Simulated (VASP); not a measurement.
# BaTiO3 (P4/mmm) in VASP: single point with r2SCAN

Aim: the single point of BaTiO3 with r2SCAN.

Program: VASP 6.6.1. These are calculated values, not measurements. Logs are shortened: lines on timing, memory, paths and dates and some standing lists are left out, and cuts for length are marked.

### 1 The cell of the first run

It takes space group P4/mmm (No. 123, tetragonal). The conventional cell has a = 3.994 Å, b = 3.994 Å, c = 4.154 Å, α = 90.00°, β = 90.00°, γ = 90.00°. Ba (site symmetry 4/mmm) has 12 O at 2.82 to 2.88 Å and 8 Ti at 3.51 Å within 3.7 Å. Ti (site symmetry 4/mmm) has 6 O at 2.00 to 2.08 Å within 2.6 Å. O (site symmetry 4/mmm) has 2 Ti at 2.08 Å and 4 Ba at 2.82 Å and 8 O at 2.88 Å within 2.9 Å. O (site symmetry mmm) has 2 Ti at 2.00 Å within 2.6 Å.

### 2 Single point, r2SCAN (strain +0.000 along x and y, +0.040 along z)

POSCAR

```
BaTiO3
1.0
    3.9939696204      0.0000000000      0.0000000000
    0.0000000000      3.9939696204      0.0000000000
    0.0000000000      0.0000000000      4.1538679918
Ba Ti O
1 1 3
Direct
    0.0000000000      0.0000000000      0.0000000000
    0.5000000000      0.5000000000      0.5000000000
    0.5000000000      0.5000000000      0.0000000000
    0.5000000000      0.0000000000      0.5000000000
    0.0000000000      0.5000000000      0.5000000000
```

INCAR.step1

```
SYSTEM = BaTiO3
ALGO = Normal ; EDIFF = 1E-4
ENCUT = 520 ; GGA = PE
ISMEAR = 0 ; LASPH = .TRUE.
LCHARG = .FALSE. ; LREAL = .FALSE.
LWAVE = .TRUE. ; NBANDS = 28
NELM = 60 ; PREC = Accurate
SIGMA = 0.05
```

INCAR.step2

```
SYSTEM = BaTiO3
ALGO = Normal ; EDIFF = 1E-6
ENCUT = 520 ; ISIF = 2
ISMEAR = 0 ; ISTART = 1
LASPH = .TRUE. ; LCHARG = .FALSE.
LMIXTAU = .TRUE. ; LREAL = .FALSE.
LWAVE = .FALSE. ; METAGGA = R2SCAN
NBANDS = 28 ; NELM = 60
PREC = Accurate ; SIGMA = 0.05
```

KPOINTS

```
k-points
0
G
  8 8 8
  0 0 0
```

Potentials or basis: VASP PAW PBE potentials, release 64 (Ba_sv, Ti_sv, O).

On the command line:

```
> cat potpaw_PBE.64/Ba_sv/POTCAR potpaw_PBE.64/Ti_sv/POTCAR potpaw_PBE.64/O/POTCAR > POTCAR
> cp INCAR.step1 INCAR
> mpirun -np 1 vasp_std > vasp.out
> cp INCAR.step2 INCAR
> mpirun -np 1 vasp_std > vasp.out
```

OUTCAR:

```text
SYSTEM = BaTiO3
   EDIFF = 1E-6
   ENCUT = 520
   ISIF = 2
   ISMEAR = 0
   ISTART = 1
   LASPH = .TRUE.
   LREAL = .FALSE.
   METAGGA = R2SCAN
   NELM = 60
   PREC = Accurate

 ion  position               nearest neighbor table
   1  0.000  0.000  0.000-   3 2.82   3 2.82   3 2.82   3 2.82   5 2.88   4 2.88   5 2.88   5 2.88
                             5 2.88   4 2.88   4 2.88   4 2.88   2 3.51   2 3.51   2 3.51   2 3.51
   2  0.500  0.500  0.500-   4 2.00   5 2.00   4 2.00   5 2.00   3 2.08   3 2.08   1 3.51   1 3.51
                             1 3.51   1 3.51   1 3.51   1 3.51   1 3.51   1 3.51
   3  0.500  0.500  0.000-   2 2.08   2 2.08   1 2.82   1 2.82   1 2.82   1 2.82
   4  0.500  0.000  0.500-   2 2.00   2 2.00   1 2.88   1 2.88   1 2.88   1 2.88
   5  0.000  0.500  0.500-   2 2.00   2 2.00   1 2.88   1 2.88   1 2.88   1 2.88

  LATTYP: Found a simple tetragonal cell.
 ALAT       =     3.9939696204
 C/A-ratio  =     1.0400349493

  Lattice vectors:

 A1 = (   3.9939696204,   0.0000000000,   0.0000000000)
 A2 = (   0.0000000000,   3.9939696204,   0.0000000000)
 A3 = (   0.0000000000,   0.0000000000,   4.1538679918)

Analysis of symmetry for initial positions (statically):
=====================================================================
 Subroutine PRICEL returns:
 Original cell was already a primitive cell.

 Routine SETGRP: Setting up the symmetry group for a
 simple tetragonal supercell.

 Subroutine GETGRP returns: Found 16 space group operations
 (whereof 16 operations were pure point group operations)
 out of a pool of 16 trial point group operations.

The static configuration has the point symmetry D_4h.

Analysis of symmetry for dynamics (positions and initial velocities):
=====================================================================
 Subroutine PRICEL returns:
 Original cell was already a primitive cell.

 Routine SETGRP: Setting up the symmetry group for a
 simple tetragonal supercell.

 Subroutine GETGRP returns: Found 16 space group operations
 (whereof 16 operations were pure point group operations)
 out of a pool of 16 trial point group operations.

The dynamic configuration has the point symmetry D_4h.

 Subroutine INISYM returns: Found 16 space group operations
 (whereof 16 operations are pure point group operations),
 and found     1 'primitive' translations

----------------------------------------------------------------------------------------

                                     Primitive cell

  volume of cell :      66.2616

  direct lattice vectors                    reciprocal lattice vectors
     3.993969620  0.000000000  0.000000000     0.250377468  0.000000000  0.000000000
     0.000000000  3.993969620  0.000000000     0.000000000  0.250377468  0.000000000
     0.000000000  0.000000000  4.153867992     0.000000000  0.000000000  0.240739475

  length of vectors
     3.993969620  3.993969620  4.153867992     0.250377468  0.250377468  0.240739475

  position of ions in fractional coordinates (direct lattice)
     0.000000000  0.000000000  0.000000000
     0.500000000  0.500000000  0.500000000
     0.500000000  0.500000000  0.000000000
     0.500000000  0.000000000  0.500000000
     0.000000000  0.500000000  0.500000000

  ion indices of the primitive-cell ions
   primitive index   ion index
                 1           1
                 2           2
                 3           3
                 4           4
                 5           5

----------------------------------------------------------------------------------------

 KPOINTS: k-points

Automatic generation of k-mesh.
 Grid dimensions read from file:
 generate k-points for:    8    8    8

 Generating k-lattice:

  Cartesian coordinates                     Fractional coordinates (reciprocal lattice)
     0.031297183  0.000000000  0.000000000     0.125000000  0.000000000  0.000000000
     0.000000000  0.031297183  0.000000000     0.000000000  0.125000000  0.000000000
     0.000000000  0.000000000  0.030092434     0.000000000  0.000000000  0.125000000

  Length of vectors
     0.031297183  0.031297183  0.030092434

  Shift w.r.t. Gamma in fractional coordinates (k-lattice)
     0.000000000  0.000000000  0.000000000

 Subroutine IBZKPT returns following result:
 ===========================================

 Found     75 irreducible k-points:

 Following reciprocal coordinates:
            Coordinates               Weight
  0.000000  0.000000  0.000000      1.000000
  0.125000  0.000000  0.000000      4.000000
  0.250000  0.000000  0.000000      4.000000
  0.375000  0.000000  0.000000      4.000000
  0.500000  0.000000  0.000000      2.000000
  0.125000  0.125000  0.000000      4.000000
[... 16 lines left out ...]
  0.375000  0.125000  0.125000     16.000000
  0.500000  0.125000  0.125000      8.000000
 [... further k-points ...]
   k-points           NKPTS =     75   k-points in BZ     NKDIM =     75   number of bands    NBANDS=     28
   number of dos      NEDOS =    301   number of ions     NIONS =      5
   total plane-waves  NPLWV =  28800
   dimension x,y,z NGX =    30 NGY =   30 NGZ =   32
   dimension x,y,z NGXF=    60 NGYF=   60 NGZF=   64
   ions per type =               1   1   3
   NGX,Y,Z   is equivalent  to a cutoff of  12.49, 12.49, 12.81 a.u.
   NGXF,Y,Z  is equivalent  to a cutoff of  24.97, 24.97, 25.61 a.u.
 SYSTEM =  BaTiO3
   PREC   = accura    normal or accurate (medium, high low for compatibility)
   ISTART =      1    job   : 0-new  1-cont  2-samecut
   ICHARG =      0    charge: 1-file 2-atom 10-const
   ISPIN  =      1    spin polarized calculation?
   LNONCOLLINEAR =      F non collinear calculations
   LSORBIT =      F    spin-orbit coupling
   LASPH  =      T    aspherical Exc in radial PAW
   ENCUT  =  520.0 eV  38.22 Ry    6.18 a.u.   7.43  7.43  7.72*2*pi/ulx,y,z
   NELM   =     60;   NELMIN=  2; NELMDL=  0     # of ELM steps
   EDIFF  = 0.1E-05   stopping-criterion for ELM
   LREAL  =      F    real-space projection
   EDIFFG = 0.1E-04   stopping-criterion for IOM
   NSW    =      0    number of steps for IOM
   IBRION =     -1    ionic relax: 0-MD 1-quasi-New 2-CG
   NFREE  =      0    steps in history (QN), initial steepest desc. (CG)
   ISIF   =      2    stress and relaxation
   ISYM   =      2    0-nonsym 1-usesym 2-fastsym
   POTIM  = 0.5000    time-step for ionic-motion
   TEBEG  =    0.0;   TEEND  =   0.0 temperature during run
   PSTRESS=    0.0 pullay stress
   NELECT =      40.0000    total number of electrons
   NUPDOWN=      -1.0000    fix difference up-down
   EMIN   =  10.00;   EMAX   =-10.00  energy-range for DOS
   EFERMI =   0.00;   METHOD = LEGACY
   ISMEAR =     0;   SIGMA  =   0.05  broadening in eV -4-tet -1-fermi 0-gaus
   EFERMI_NEDOS =   21; number of points for ismear=-14 and -15
   IALGO  =     38    algorithm
   IMIX   =      4    mixing-type and parameters
     AMIX     =   0.40;   BMIX     =  1.00
     AMIX_MAG =   1.60;   BMIX_MAG =  1.00
  volume/ion in A,a.u.               =      13.25        89.43
  Fermi-wavevector in a.u.,A,eV,Ry     =   1.383590  2.614606 26.045924  1.914321
  Thomas-Fermi vector in A             =   2.508174
   LORBIT       =      0    0 simple, 1 ext, 2 COOP (PROOUT), +10 PAW based schemes
   METAGGA = R2SCAN    functional components
   LHFCALC =     F    Hartree Fock is set to
   AEXX    =    0.0000 exact exchange contribution
   IVDW    =     0    specifies the selected vdW correction
   LEPSILON=     F    determine dielectric tensor
   LRPA    =     F    only Hartree local field effects (RPA)
 non-spin polarized calculation
 Gauss-broadening in eV      SIGMA  =   0.05
  energy-cutoff  :      520.00
  volume of cell :       66.26
 maximum number of plane-waves:      1811
 NGX is ok and might be reduce to    30

 number of electron      39.9999986 magnetization

 Free energy of the ion-electron system (eV)
  ---------------------------------------------------
  ext. energy  EPLUGINS =         0.00000000
  ---------------------------------------------------
  free energy    TOTEN  =       -74.17414567 eV

  energy without entropy =      -74.17414567  energy(sigma->0) =      -74.17414567

 E-fermi :   3.6146     XC(G=0): -11.7326

 val. band max:        3.3318874164   @ k =   0.5000   0.5000   0.5000
 cond. band min:       5.3184027120   @ k =   0.0000   0.0000   0.0000
 fundamental gap:      1.9865152955
 Fermi energy:         3.6145715326

 k-point     1 :       0.0000    0.0000    0.0000
  band No.  band energies     occupation
      1     -55.7464      2.00000
      2     -30.8906      2.00000
      3     -30.8906      2.00000
      4     -30.8808      2.00000
      5     -22.2702      2.00000
      6     -14.5507      2.00000
[... 20 lines left out ...]
     27       9.0416      0.00000
     28      11.2255      0.00000

 k-point     2 :       0.1250    0.0000    0.0000
  band No.  band energies     occupation
      1     -55.7462      2.00000
      2     -30.8992      2.00000
      3     -30.8904      2.00000
      4     -30.8805      2.00000
      5     -22.2533      2.00000
      6     -14.5343      2.00000
[... 20 lines left out ...]
     27       9.3432      0.00000
     28      11.6090      0.00000

 k-point     3 :       0.2500    0.0000    0.0000
  band No.  band energies     occupation
      1     -55.7458      2.00000
      2     -30.9196      2.00000
      3     -30.8897      2.00000
      4     -30.8798      2.00000
      5     -22.2119      2.00000
      6     -14.5455      2.00000
[... 20 lines left out ...]
     27      10.0988      0.00000
     28      12.1067      0.00000

 k-point     4 :       0.3750    0.0000    0.0000
  band No.  band energies     occupation
      1     -55.7454      2.00000
      2     -30.9399      2.00000
      3     -30.8889      2.00000
      4     -30.8791      2.00000
      5     -22.1697      2.00000
      6     -14.6121      2.00000
[... 20 lines left out ...]
     27      10.9986      0.00000
     28      12.0086      0.00000

 k-point     5 :       0.5000    0.0000    0.0000
  band No.  band energies     occupation
      1     -55.7453      2.00000
      2     -30.9483      2.00000
      3     -30.8886      2.00000
      4     -30.8788      2.00000
      5     -22.1520      2.00000
      6     -14.6493      2.00000
[... 20 lines left out ...]
     27      11.4583      0.00000
     28      11.9671      0.00000

 k-point     6 :       0.1250    0.1250    0.0000
  band No.  band energies     occupation
      1     -55.7461      2.00000
      2     -30.8990      2.00000
      3     -30.8987      2.00000
      4     -30.8802      2.00000
      5     -22.2372      2.00000
      6     -14.5063      2.00000
[... 463 lines left out ...]
      5     -22.2256      2.00000
      6     -14.5156      2.00000
[... 20 lines left out ...]
     27       9.8389      0.00000
     28      11.8460      0.00000

 k-point    22 :       0.2500    0.1250    0.1250
  band No.  band energies     occupation
      1     -55.7456      2.00000
      2     -30.9190      2.00000
      3     -30.8979      2.00000
      4     -30.8846      2.00000
      5     -22.1878      2.00000
      6     -14.4746      2.00000
[... 20 lines left out ...]
     27      10.4951      0.00000
     28      12.1497      0.00000

 k-point    23 :       0.3750    0.1250    0.1250
  band No.  band energies     occupation
      1     -55.7452      2.00000
      2     -30.9392      2.00000
      3     -30.8972      2.00000
      4     -30.8838      2.00000
      5     -22.1494      2.00000
      6     -14.4969      2.00000
[... 20 lines left out ...]
     27      11.3634      0.00000
     28      12.4003      0.00000

 k-point    24 :       0.5000    0.1250    0.1250
  band No.  band energies     occupation
      1     -55.7450      2.00000
      2     -30.9476      2.00000
      3     -30.8969      2.00000
      4     -30.8835      2.00000
      5     -22.1332      2.00000
      6     -14.5196      2.00000
[... 20 lines left out ...]
     27      11.7388      0.00000
     28      12.5230      0.00000

 [... further k-points ...]
[... 5 lines left out ...]
  --------------------------------------------------------------------------------------
  -------------------------------------------------------------------------------------
  Total       -0.9404765     -0.9404765     -3.6181870      0.0000000      0.0000000      0.0000000
  in kB      -22.7403075    -22.7403075    -87.4861665      0.0000000      0.0000000      0.0000000
  external PRESSURE =     -44.3222605 kB  Pullay stress =       0.0000000 kB

 VOLUME and BASIS-vectors are now :
 -----------------------------------------------------------------------------
  energy-cutoff  :      520.00
  volume of cell :       66.26
      direct lattice vectors                 reciprocal lattice vectors
     3.993969620  0.000000000  0.000000000     0.250377468  0.000000000  0.000000000
     0.000000000  3.993969620  0.000000000     0.000000000  0.250377468  0.000000000
     0.000000000  0.000000000  4.153867992     0.000000000  0.000000000  0.240739475

 POSITION                                       TOTAL-FORCE (eV/Angst)
 -----------------------------------------------------------------------------------
      0.00000      0.00000      0.00000         0.000000      0.000000      0.000000
      1.99698      1.99698      2.07693         0.000000      0.000000      0.000000
      1.99698      1.99698      0.00000         0.000000      0.000000      0.000000
      1.99698      0.00000      2.07693         0.000000      0.000000      0.000000
      0.00000      1.99698      2.07693         0.000000      0.000000      0.000000
 -----------------------------------------------------------------------------------
    total drift:                                0.000000      0.000000     -0.000000

  FREE ENERGIE OF THE ION-ELECTRON SYSTEM (eV)
  ---------------------------------------------------
  free  energy   TOTEN  =       -74.1741456663 eV

  energy  without entropy=      -74.1741456663  energy(sigma->0) =      -74.17414567
```

It took 11 min on 1 thread of Intel Xeon 8259CL, shared host; peak memory 0.28 GiB.

Results:

* Free energy: -74.1741 eV
* Pressure: -4.4 GPa
* Band gap on the k mesh: 1.99 eV (least direct gap 2.20 eV)

Stress tensor (GPa, compression positive):
```
-2.27  0.00  0.00
 0.00 -2.27  0.00
 0.00  0.00 -8.75
```

Caveat: the cell differs from its parent crystal (strain +0.000 along x and y, +0.040 along z); the stress differs along the axes, from -9 to -2 GPa; the PAW data sets were made with another functional, which shifts forces and pressure a little; spin-orbit coupling is left out, which moves the levels of the heavy elements. A k mesh can miss the band edges.
